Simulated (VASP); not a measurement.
# Cd2Se3 (P6/mmm) in VASP: a series of runs

Runs on Cd2Se3. Level: PBE. Tasks: single point, relaxation of cell and atoms.

Program: VASP 6.6.1. These are calculated values, not measurements. Logs are shortened: lines on timing, memory, paths and dates and some standing lists are left out, and cuts for length are marked.

## (1) The cell of the first run

It takes space group P6/mmm (No. 191, hexagonal). Conventional cell: a = 5.499 Å, b = 5.499 Å, c = 5.229 Å, α = 90.00°, β = 90.00°, γ = 120.00°. Within 3.4 Å of Cd (site symmetry -6m2) lie 2 Se at 2.61 Å and 3 Cd at 3.17 Å. Se (site symmetry 6/mmm) has 6 Se at 3.17 Å and 12 Cd at 4.11 Å within 4.2 Å. Within 3.4 Å of Se (site symmetry -6m2) lie 2 Cd at 2.61 Å and 6 Se at 3.17 Å.

The cell was generated, and may not be a known phase.

## (2) Single point, PBE

The input, INCAR:

```
SYSTEM = Cd2Se3
PREC     = Accurate       ! precision mode
ENCUT    = 500            ! plane-wave cutoff, eV
EDIFF    = 1E-6           ! SCF threshold, eV
ISMEAR   = 0              ! smearing method
SIGMA    = 0.2            ! smearing width, eV
LREAL    = .FALSE.        ! projectors in reciprocal space
LASPH    = .TRUE.         ! aspherical terms in the spheres
NELM     = 120            ! most SCF steps
ALGO     = Normal         ! electronic algorithm
ISIF     = 2              ! what is computed and relaxed
LWAVE    = .FALSE.        ! write WAVECAR
LCHARG   = .FALSE.        ! write CHGCAR
GGA      = PE             ! functional
NBANDS   = 29             ! bands
GGA_COMPAT= .FALSE.
```

The input, KPOINTS:

```
regular mesh
0
G
  3 3 3
  0 0 0
```

The input, POSCAR:

```
Cd2Se3
1.0
    5.4989145218     -0.0000000026      0.0000000000
   -2.7494572586      4.7621996705      0.0000000000
    0.0000000000      0.0000000000      5.2290317695
Cd Se
2 3
Direct
    0.3333333333      0.6666666667      0.5000000000
    0.6666666667      0.3333333333      0.5000000000
    0.0000000000      0.0000000000      0.0000000000
    0.3333333333      0.6666666667      0.0000000000
    0.6666666667      0.3333333333      0.0000000000
```

Potentials or basis: VASP PAW PBE potentials, release 64 (Cd, Se).

On the command line:

```
$ cat potpaw_PBE.64/Cd/POTCAR potpaw_PBE.64/Se/POTCAR > POTCAR
$ mpirun -np 1 vasp_std > vasp.out
```

OUTCAR:

```text
SYSTEM = Cd2Se3
   PREC = Accurate
   ENCUT = 500
   EDIFF = 1E-6
   ISMEAR = 0
   LREAL = .FALSE.
   LASPH = .TRUE.
   NELM = 120
   ISIF = 2
   GGA = PE

 ion  position               nearest neighbor table
   1  0.333  0.667  0.500-   4 2.61   4 2.61   2 3.17   2 3.17   2 3.17
   2  0.667  0.333  0.500-   5 2.61   5 2.61   1 3.17   1 3.17   1 3.17
   3  0.000  0.000  0.000-
   4  0.333  0.667  0.000-   1 2.61   1 2.61
   5  0.667  0.333  0.000-   2 2.61   2 2.61

  LATTYP: Found a hexagonal cell.
 ALAT       =     5.4989145218
 C/A-ratio  =     0.9509207224

  Lattice vectors:

 A1 = (   5.4989145218,  -0.0000000026,   0.0000000000)
 A2 = (  -2.7494572586,   4.7621996705,   0.0000000000)
 A3 = (   0.0000000000,   0.0000000000,   5.2290317695)

Analysis of symmetry for initial positions (statically):
=====================================================================
 Subroutine PRICEL returns:
 Original cell was already a primitive cell.

 Routine SETGRP: Setting up the symmetry group for a
 hexagonal supercell.

 Subroutine GETGRP returns: Found 24 space group operations
 (whereof 24 operations were pure point group operations)
 out of a pool of 24 trial point group operations.

The static configuration has the point symmetry D_6h.

Analysis of symmetry for dynamics (positions and initial velocities):
=====================================================================
 Subroutine PRICEL returns:
 Original cell was already a primitive cell.

 Routine SETGRP: Setting up the symmetry group for a
 hexagonal supercell.

 Subroutine GETGRP returns: Found 24 space group operations
 (whereof 24 operations were pure point group operations)
 out of a pool of 24 trial point group operations.

The dynamic configuration has the point symmetry D_6h.

 Subroutine INISYM returns: Found 24 space group operations
 (whereof 24 operations are pure point group operations),
 and found     1 'primitive' translations

----------------------------------------------------------------------------------------

                                     Primitive cell

  volume of cell :     136.9323

  direct lattice vectors                    reciprocal lattice vectors
     5.498914522 -0.000000003  0.000000000     0.181854073  0.104993498  0.000000000
    -2.749457259  4.762199671  0.000000000     0.000000000  0.209986995  0.000000000
     0.000000000  0.000000000  5.229031769     0.000000000  0.000000000  0.191239993

  length of vectors
     5.498914522  5.498914522  5.229031769     0.209986995  0.209986995  0.191239993

  position of ions in fractional coordinates (direct lattice)
     0.333333333  0.666666667  0.500000000
     0.666666667  0.333333333  0.500000000
     0.000000000  0.000000000  0.000000000
     0.333333333  0.666666667  0.000000000
     0.666666667  0.333333333  0.000000000

  ion indices of the primitive-cell ions
   primitive index   ion index
                 1           1
                 2           2
                 3           3
                 4           4
                 5           5

----------------------------------------------------------------------------------------

 KPOINTS: regular mesh

Automatic generation of k-mesh.
 Grid dimensions read from file:
 generate k-points for:    3    3    3

 Generating k-lattice:

  Cartesian coordinates                     Fractional coordinates (reciprocal lattice)
     0.060618024  0.034997833  0.000000000     0.333333333  0.000000000  0.000000000
     0.000000000  0.069995665  0.000000000     0.000000000  0.333333333  0.000000000
     0.000000000  0.000000000  0.063746664     0.000000000  0.000000000  0.333333333

  Length of vectors
     0.069995665  0.069995665  0.063746664

  Shift w.r.t. Gamma in fractional coordinates (k-lattice)
     0.000000000  0.000000000  0.000000000

 Subroutine IBZKPT returns following result:
 ===========================================

 Found      6 irreducible k-points:

 Following reciprocal coordinates:
            Coordinates               Weight
  0.000000  0.000000  0.000000      1.000000
  0.333333  0.000000  0.000000      6.000000
  0.333333  0.333333  0.000000      2.000000
  0.000000  0.000000  0.333333      2.000000
  0.333333  0.000000  0.333333     12.000000
  0.333333  0.333333  0.333333      4.000000
   k-points           NKPTS =      6   k-points in BZ     NKDIM =      6   number of bands    NBANDS=     29
   number of dos      NEDOS =    301   number of ions     NIONS =      5
   total plane-waves  NPLWV =  64000
   dimension x,y,z NGX =    40 NGY =   40 NGZ =   40
   dimension x,y,z NGXF=    80 NGYF=   80 NGZF=   80
   ions per type =               2   3
   NGX,Y,Z   is equivalent  to a cutoff of  12.09, 12.09, 12.72 a.u.
   NGXF,Y,Z  is equivalent  to a cutoff of  24.19, 24.19, 25.43 a.u.
 SYSTEM =  Cd2Se3
   PREC   = accura    normal or accurate (medium, high low for compatibility)
   ISTART =      0    job   : 0-new  1-cont  2-samecut
   ICHARG =      2    charge: 1-file 2-atom 10-const
   ISPIN  =      1    spin polarized calculation?
   LNONCOLLINEAR =      F non collinear calculations
   LSORBIT =      F    spin-orbit coupling
   LASPH  =      T    aspherical Exc in radial PAW
   ENCUT  =  500.0 eV  36.75 Ry    6.06 a.u.  10.03 10.03  9.53*2*pi/ulx,y,z
   NELM   =    120;   NELMIN=  2; NELMDL= -5     # of ELM steps
   EDIFF  = 0.1E-05   stopping-criterion for ELM
   LREAL  =      F    real-space projection
   EDIFFG = 0.1E-04   stopping-criterion for IOM
   NSW    =      0    number of steps for IOM
   IBRION =     -1    ionic relax: 0-MD 1-quasi-New 2-CG
   NFREE  =      0    steps in history (QN), initial steepest desc. (CG)
   ISIF   =      2    stress and relaxation
   ISYM   =      2    0-nonsym 1-usesym 2-fastsym
   POTIM  = 0.5000    time-step for ionic-motion
   TEBEG  =    0.0;   TEEND  =   0.0 temperature during run
   PSTRESS=    0.0 pullay stress
   NELECT =      42.0000    total number of electrons
   NUPDOWN=      -1.0000    fix difference up-down
   EMIN   =  10.00;   EMAX   =-10.00  energy-range for DOS
   EFERMI =   0.00;   METHOD = LEGACY
   ISMEAR =     0;   SIGMA  =   0.20  broadening in eV -4-tet -1-fermi 0-gaus
   EFERMI_NEDOS =   21; number of points for ismear=-14 and -15
   IALGO  =     38    algorithm
   IMIX   =      4    mixing-type and parameters
     AMIX     =   0.40;   BMIX     =  1.00
     AMIX_MAG =   1.60;   BMIX_MAG =  1.00
  volume/ion in A,a.u.               =      27.39       184.81
  Fermi-wavevector in a.u.,A,eV,Ry     =   1.104051  2.086355 16.584544  1.218930
  Thomas-Fermi vector in A             =   2.240519
   LORBIT       =      0    0 simple, 1 ext, 2 COOP (PROOUT), +10 PAW based schemes
   GGA     = PE    functional components
   LHFCALC =     F    Hartree Fock is set to
   AEXX    =    0.0000 exact exchange contribution
   IVDW    =     0    specifies the selected vdW correction
   LEPSILON=     F    determine dielectric tensor
   LRPA    =     F    only Hartree local field effects (RPA)
 non-spin polarized calculation
 Gauss-broadening in eV      SIGMA  =   0.20
  energy-cutoff  :      500.00
  volume of cell :      136.93
 maximum number of plane-waves:      3490
   NGX = 21   NGY = 21   NGZ = 19

 number of electron      42.0000007 magnetization

 Free energy of the ion-electron system (eV)
  ---------------------------------------------------
  ext. energy  EPLUGINS =         0.00000000
  ---------------------------------------------------
  free energy    TOTEN  =       -10.36340100 eV

  energy without entropy =      -10.31436029  energy(sigma->0) =      -10.33888065

 E-fermi :   2.1965     XC(G=0):  -9.2361

 val. band max:        2.0896708207   @ k =   0.3333   0.0000   0.0000
 cond. band min:       2.2709929502   @ k =   0.0000   0.0000   0.3333
 fundamental gap:      0.1813221295
 Fermi energy:         2.1965242839

 k-point     1 :       0.0000    0.0000    0.0000
  band No.  band energies     occupation
      1     -12.0846      2.00000
      2     -10.3667      2.00000
      3      -9.1062      2.00000
      4      -6.9354      2.00000
      5      -6.9354      2.00000
      6      -6.9303      2.00000
[... 21 lines left out ...]
     28       7.9743      0.00000
     29       8.8292      0.00000

 k-point     2 :       0.3333    0.0000    0.0000
  band No.  band energies     occupation
      1     -11.6816      2.00000
      2     -10.7398      2.00000
      3      -9.4288      2.00000
      4      -7.0459      2.00000
      5      -7.0426      2.00000
      6      -6.9545      2.00000
[... 21 lines left out ...]
     28       9.0167      0.00000
     29       9.1103      0.00000

 k-point     3 :       0.3333    0.3333    0.0000
  band No.  band energies     occupation
      1     -11.1650      2.00000
      2     -11.1650      2.00000
      3      -9.6971      2.00000
      4      -7.1381      2.00000
      5      -6.9767      2.00000
      6      -6.9455      2.00000
[... 21 lines left out ...]
     28       9.0315      0.00000
     29       9.1683      0.00000

 k-point     4 :       0.0000    0.0000    0.3333
  band No.  band energies     occupation
      1     -11.9060      2.00000
      2     -10.0482      2.00000
      3      -9.0191      2.00000
      4      -7.2627      2.00000
      5      -6.9803      2.00000
      6      -6.9803      2.00000
[... 21 lines left out ...]
     28       6.4715      0.00000
     29       7.8173      0.00000

 k-point     5 :       0.3333    0.0000    0.3333
  band No.  band energies     occupation
      1     -11.4795      2.00000
      2     -10.4670      2.00000
      3      -9.3695      2.00000
      4      -7.2388      2.00000
      5      -7.1155      2.00000
      6      -7.0414      2.00000
[... 21 lines left out ...]
     28       8.5876      0.00000
     29       8.7046      0.00000

 k-point     6 :       0.3333    0.3333    0.3333
  band No.  band energies     occupation
      1     -10.9184      2.00000
      2     -10.9184      2.00000
      3      -9.6886      2.00000
      4      -7.1816      2.00000
      5      -7.1816      2.00000
      6      -7.1415      2.00000
[... 21 lines left out ...]
     28       8.9717      0.00000
     29       9.6773      0.00000

------------------------ aborting loop because EDIFF is reached ----------------------------------------

  FORCE on cell =-STRESS in cart. coord.  units (eV):
  Direction    XX          YY          ZZ          XY          YZ          ZX
  --------------------------------------------------------------------------------------
  -------------------------------------------------------------------------------------
  Total        0.1115741      0.1115741      0.2376206      0.0000000      0.0000000      0.0000000
  in kB        1.3054733      1.3054733      2.7802816      0.0000000      0.0000000      0.0000000
  external PRESSURE =       1.7970760 kB  Pullay stress =       0.0000000 kB

 VOLUME and BASIS-vectors are now :
 -----------------------------------------------------------------------------
  energy-cutoff  :      500.00
  volume of cell :      136.93
      direct lattice vectors                 reciprocal lattice vectors
     5.498914522 -0.000000003  0.000000000     0.181854073  0.104993498  0.000000000
    -2.749457259  4.762199671  0.000000000     0.000000000  0.209986995  0.000000000
     0.000000000  0.000000000  5.229031769     0.000000000  0.000000000  0.191239993

 POSITION                                       TOTAL-FORCE (eV/Angst)
 -----------------------------------------------------------------------------------
      0.00000      3.17480      2.61452         0.000000      0.000000     -0.000000
      2.74946      1.58740      2.61452        -0.000000     -0.000000      0.000000
      0.00000      0.00000      0.00000         0.000000      0.000000      0.000000
      0.00000      3.17480      0.00000        -0.000000      0.000000      0.000000
      2.74946      1.58740      0.00000         0.000000     -0.000000      0.000000
 -----------------------------------------------------------------------------------
    total drift:                                0.000000     -0.000000      0.000000

  FREE ENERGIE OF THE ION-ELECTRON SYSTEM (eV)
  ---------------------------------------------------
  free  energy   TOTEN  =       -10.3634010050 eV

  energy  without entropy=      -10.3143602893  energy(sigma->0) =      -10.33888065
```

Wall time 28 s (1 thread of Intel Xeon (Emerald Rapids), shared host); peak memory 0.24 GiB.

What came out:

- Free energy: -10.3634 eV
- Pressure: 0.2 GPa
- Band gap on the k mesh: zero (bands 21 and 22 overlap by 1.56 eV)

Caveat: the k points lie up to 0.44 Å⁻¹ apart, too coarse for converged energies and pressures of a metal.

## (3) Single point, PBE

This run uses another cell than the first one, of 31.95 Å³/atom.

The input, INCAR:

```
PREC     = Accurate       # precision mode
ENCUT    = 500            # plane-wave cutoff, eV
EDIFF    = 1E-6           # SCF threshold, eV
ISMEAR   = 0              # smearing method
SIGMA    = 0.2            # smearing width, eV
LREAL    = False          # projectors in reciprocal space
LASPH    = True           # aspherical terms in the spheres
NELM     = 120            # most SCF steps
ALGO     = Normal         # electronic algorithm
ISIF     = 2              # what is computed and relaxed
LWAVE    = False          # write WAVECAR
LCHARG   = False          # write CHGCAR
GGA      = PE             # functional
NBANDS   = 29             # bands
GGA_COMPAT= False
```

The input, KPOINTS:

```
Automatic mesh
0
Gamma
  4 4 3
```

The input, POSCAR:

```
Cd2Se3
1.0
    5.4652869903      0.0000000000      0.0000000000
   -2.7326434952      4.7330773726      0.0000000000
    0.0000000000      0.0000000000      6.1759282362
Cd Se
2 3
Direct
    0.0000000000      0.0000000000      0.2197065374
    0.0000000000      0.0000000000      0.7802934626
    0.5000000000      0.0000000000      0.5000000000
    0.0000000000      0.5000000000      0.5000000000
    0.5000000000      0.5000000000      0.5000000000
```

Potentials or basis: VASP PAW PBE potentials, release 64 (Cd, Se).

On the command line:

```
$ cat potpaw_PBE.64/Cd/POTCAR potpaw_PBE.64/Se/POTCAR > POTCAR
$ mpirun -np 1 vasp_std > vasp.out
```

It took 37 s on 1 thread of Intel Xeon (Emerald Rapids), shared host; peak memory 0.26 GiB.

It converged, with:

| Item | Value |
| --- | --- |
| Free energy | -11.5279 eV |
| Pressure | 0.4 GPa |
| Largest force | 0.033 eV/Å |
| Band gap on the k mesh | zero (bands 21 and 22 overlap by 1.78 eV) |

Forces in eV/Å, atoms in the order of the input:
```
Cd   0.000  0.000  0.033
Cd   0.000  0.000 -0.033
Se   0.000  0.000  0.000
Se   0.000  0.000  0.000
Se   0.000  0.000  0.000
```

Levels at points of the mesh, in eV from the Fermi level:
| k point | band 19 | band 20 | band 21 | band 22 | band 23 | band 24 |
| --- | --- | --- | --- | --- | --- | --- |
| (0.00, 0.00, 0.00) | -0.70 | -0.70 | 0.55 | 2.16 | 2.49 | 3.38 |
| (0.50, 0.00, 0.00) | -1.88 | -1.80 | -1.40 | -1.08 | 1.25 | 1.78 |

## (4) Relaxation of cell and atoms, PBE

This run uses another cell than the first one, of 31.83 Å³/atom.

The input, INCAR:

```
SYSTEM = Cd2Se3
  PREC = Accurate
  ENCUT = 500
  EDIFF = 1E-7
  ISMEAR = 0
  SIGMA = 0.2
  LREAL = .False.
  LASPH = .True.
  NELM = 120
  ALGO = Normal
  ISIF = 3
  LWAVE = .False.
  LCHARG = .False.
  GGA = PE
  IBRION = 2
  NSW = 36
  EDIFFG = -0.08
  GGA_COMPAT = .False.
  NELMIN = 4
```

The input, KPOINTS:

```
Automatic mesh
0
Gamma
  3 3 3
  0 0 0
```

The input, POSCAR:

```
Cd2Se3
1.0
    6.0252274500      0.0000000000      0.0000000000
   -3.0126137200      5.2180000300      0.0000000000
    0.0000000000      0.0000000000      5.0622921100
Cd Se
2 3
Direct
    0.3333333300      0.6666666700      0.5000000000
    0.6666666700      0.3333333300      0.5000000000
    0.0000000000      0.0000000000      0.0000000000
    0.3333333300      0.6666666700      0.0000000000
    0.6666666700      0.3333333300      0.0000000000
```

On the command line:

```
$ cat potpaw_PBE.64/Cd/POTCAR potpaw_PBE.64/Se/POTCAR > POTCAR
$ mpirun -np 1 vasp_std > vasp.out
```

Wall time 3 min (1 thread of Intel Xeon 8481C, shared host); peak memory 0.3 GiB.

Results (log left out):

| Property | Result |
| --- | --- |
| Free energy | -10.3637 eV |
| Relaxed volume | 27.41 Å³/atom |
| Relaxed cell | a = 5.479 Å, b = 5.479 Å, c = 5.271 Å, α = 90.00°, β = 90.00°, γ = 120.00° |
| Space group after relaxing (to 0.1 Å) | P6/mmm (No. 191) |
| Energy gained by relaxing | 87.6 meV/atom |
| Ionic steps | 6 |
| Pressure after relaxing | -0.1 GPa |
| Band gap on the k mesh | zero (bands 21 and 22 overlap by 1.53 eV) |

Stress tensor (GPa, compression positive):
```
 0.14  0.00  0.00
 0.00  0.14  0.00
 0.00  0.00 -0.45
```

Step by step:
```csv
step,energy change (eV),largest force (eV/Å),pressure (GPa),volume (Å³)
1,0.0000,0.0000,-1.27,159.16
2,-0.2733,0.0000,-2.25,153.18
3,-0.3455,0.0000,-2.52,149.15
4,-0.3528,0.0000,-2.49,148.02
5,-0.4317,0.0000,0.74,134.33
6,-0.4382,0.0000,-0.06,137.05
```

Final structure:
```
Cd Se
1.0
     5.47905    0.00000    0.00000
    -2.73952    4.74499    0.00000
     0.00000    0.00000    5.27142
Cd Se
2 3
Direct
  0.33333 0.66667 0.50000
  0.66667 0.33333 0.50000
  0.00000 0.00000 0.00000
  0.33333 0.66667 0.00000
  0.66667 0.33333 0.00000
```

Levels at points of the mesh, in eV from the Fermi level:
```tsv
k point	band 18	band 19	band 20	band 21	band 22	band 23	band 24	band 25
(0.00, 0.00, 0.00)	-3.13	-3.13	-2.69	-0.50	1.88	2.21	2.21	3.09
```

Caveat: the k points lie up to 0.44 Å⁻¹ apart in the final cell, too coarse for converged energies and pressures of a metal.

## (5) Summary

| task | cell | k mesh | gap on the mesh (eV) | pressure (GPa) |
| --- | --- | --- | --- | --- |
| single point | a = 5.499, b = 5.499, c = 5.229 Å, angles 90.0, 90.0, 120.0°, 5 atoms, atomic positions A | 3 × 3 × 3 | none | 0.2 |
| single point | a = 5.465, b = 5.465, c = 6.176 Å, angles 90.0, 90.0, 120.0°, 5 atoms, atomic positions B | 4 × 4 × 3 | none | 0.4 |
| relaxation of cell and atoms | relaxed from a = 6.025, b = 6.025, c = 5.062 Å, angles 90.0, 90.0, 120.0°, 5 atoms, atomic positions A | 3 × 3 × 3 | none | -0.1 |

Alike in all rows: level PBE; potentials or basis VASP PAW PBE potentials, release 64 (Cd, Se); no spin polarisation; cutoff (eV) 500; smearing gaussian 0.2 eV.

Caveats: some runs use coarse meshes.

Total energies depend on the potentials used, so only differences within one code and one set of settings carry meaning.

The gap in the log of VASP goes by the Fermi energy; the results here count the filled bands.